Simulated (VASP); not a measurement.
# Cr (Im-3m) in VASP: a series of runs, part 2 of 2

VASP 6.6.1. Earlier steps stand in the parts before.

## (3) Relaxation of cell and atoms, PBE

This run uses another cell than the first one, of 11.77 Å³/atom.

The input, INCAR:

```
SYSTEM = Cr
  PREC = Accurate
  ENCUT = 600
  EDIFF = 1E-6
  ISMEAR = 0
  SIGMA = 0.1
  LREAL = .FALSE.
  LASPH = .TRUE.
  NELM = 80
  ALGO = Normal
  ISIF = 3
  LWAVE = .FALSE.
  LCHARG = .FALSE.
  GGA = PE
  IBRION = 2
  NSW = 80
  EDIFFG = -0.01
```

The input, KPOINTS:

```
regular mesh
0
G
  20 20 20
  0 0 0
```

The input, POSCAR:

```
Cr
1.0
   -1.4331289437      1.4331289437      1.4331289437
    1.4331289437     -1.4331289437      1.4331289437
    1.4331289437      1.4331289437     -1.4331289437
Cr
1
Direct
    0.0000000000      0.0000000000      0.0000000000
```

Potentials or basis: VASP PAW PBE potentials, release 64 (Cr_pv).

Command:

```bash
cat potpaw_PBE.64/Cr_pv/POTCAR > POTCAR
mpirun -np 1 vasp_std > vasp.out
```

OUTCAR:

```text
SYSTEM = Cr
   PREC = Accurate
   ENCUT = 600
   EDIFF = 1E-6
   ISMEAR = 0
   LREAL = .FALSE.
   LASPH = .TRUE.
   NELM = 80
   ISIF = 3
   GGA = PE
   IBRION = 2
   NSW = 80
   EDIFFG = -0.01

 ion  position               nearest neighbor table
   1  0.000  0.000  0.000-

  LATTYP: Found a body centered cubic cell.
 ALAT       =     2.8662578874

  Lattice vectors:

 A1 = (  -1.4331289437,   1.4331289437,   1.4331289437)
 A2 = (   1.4331289437,  -1.4331289437,   1.4331289437)
 A3 = (   1.4331289437,   1.4331289437,  -1.4331289437)

Analysis of symmetry for initial positions (statically):
=====================================================================
 Subroutine PRICEL returns:
[... 249 lines left out ...]

 E-fermi :  11.0221     XC(G=0): -13.6864

 val. band max:       11.0174005043   @ k =   0.4500   0.1000   0.0000
 cond. band min:      11.0313038845   @ k =  -0.1500   0.2000   0.1000
 fundamental gap:      0.0139033802
 Fermi energy:        11.0220707439

 k-point     1 :       0.0000    0.0000    0.0000
  band No.  band energies     occupation
      1     -31.7195      2.00000
      2     -31.7195      2.00000
      3     -31.7195      2.00000
      4       3.1389      2.00000
      5      10.0900      2.00000
      6      10.0900      2.00000
      7      10.0900      2.00000
      8      12.1495      0.00000
      9      12.1495      0.00000
     10      18.1133      0.00000
[... 287 lines left out ...]
 k-point    24 :       0.2500    0.1000   -0.0000
  band No.  band energies     occupation
      1     -32.3417      2.00000
      2     -31.9201      2.00000
      3     -31.7545      2.00000
      4       6.3319      2.00000
      5       9.0388      2.00000
      6       9.5617      2.00000
      7      11.7725      0.00000
      8      12.4289      0.00000
      9      12.7659      0.00000
     10      18.1122      0.00000

 [... further k-points ...]
[... 5 lines left out ...]
  --------------------------------------------------------------------------------------
  -------------------------------------------------------------------------------------
  Total       -0.0050619     -0.0050619     -0.0050619      0.0000000      0.0000000      0.0000000
  in kB       -0.7036573     -0.7036573     -0.7036573      0.0000000      0.0000000      0.0000000
  external PRESSURE =      -0.7036573 kB  Pullay stress =       0.0000000 kB
[... 16 lines left out ...]
  FREE ENERGIE OF THE ION-ELECTRON SYSTEM (eV)
  ---------------------------------------------------
  free  energy   TOTEN  =        -9.5187561721 eV

  energy  without entropy=       -9.5153258714  energy(sigma->0) =       -9.51704102

 reached required accuracy - stopping structural energy minimisation
```

CONTCAR:

```text
Cr
   1.00000000000000
    -1.4229856263885314    1.4229856263885314    1.4229856263885314
     1.4229856263885314   -1.4229856263885314    1.4229856263885314
     1.4229856263885314    1.4229856263885314   -1.4229856263885314
  Cr
     1
Direct
     0.0000000000000000    0.0000000000000000    0.0000000000000000

  0.00000000E+00  0.00000000E+00  0.00000000E+00
```

Run time: 36 s. Hardware: 1 thread of AMD EPYC 9R45 (Zen 5), shared host; peak memory 0.13 GiB.

Results:

| Quantity | Value |
| --- | --- |
| Free energy | -9.5188 eV |
| Relaxed volume | 11.53 Å³/atom |
| Relaxed cell | a = 2.465 Å, b = 2.465 Å, c = 2.465 Å, α = 109.47°, β = 109.47°, γ = 109.47° |
| Space group after relaxing (to 0.1 Å) | Im-3m (No. 229) |
| Energy gained by relaxing | 4.2 meV/atom |
| Ionic steps | 3 |
| Pressure after relaxing | -0.1 GPa |
| Band gap on the k mesh | zero (bands 6 and 7 overlap by 3.36 eV) |

Step by step:
```tsv
step	energy change (eV)	largest force (eV/Å)	pressure (GPa)	volume (Å³)
1	0.0000	0.0000	-5.32	11.77
2	0.0079	0.0000	9.95	11.12
3	-0.0042	0.0000	-0.07	11.53
```

Final structure:
```cif
data_structure
_symmetry_space_group_name_H-M 'P 1'
_symmetry_Int_Tables_number 1
_cell_length_a 2.4647
_cell_length_b 2.4647
_cell_length_c 2.4647
_cell_angle_alpha 109.471
_cell_angle_beta 109.471
_cell_angle_gamma 109.471
_cell_volume 11.53
loop_
_atom_site_label
_atom_site_type_symbol
_atom_site_fract_x
_atom_site_fract_y
_atom_site_fract_z
_atom_site_occupancy
Cr1 Cr 0.00000 0.00000 0.00000 1
```

Caveat: the run has no spin polarisation. Spin polarisation is off, so any magnetic state and its effect on volume and gap are missing.
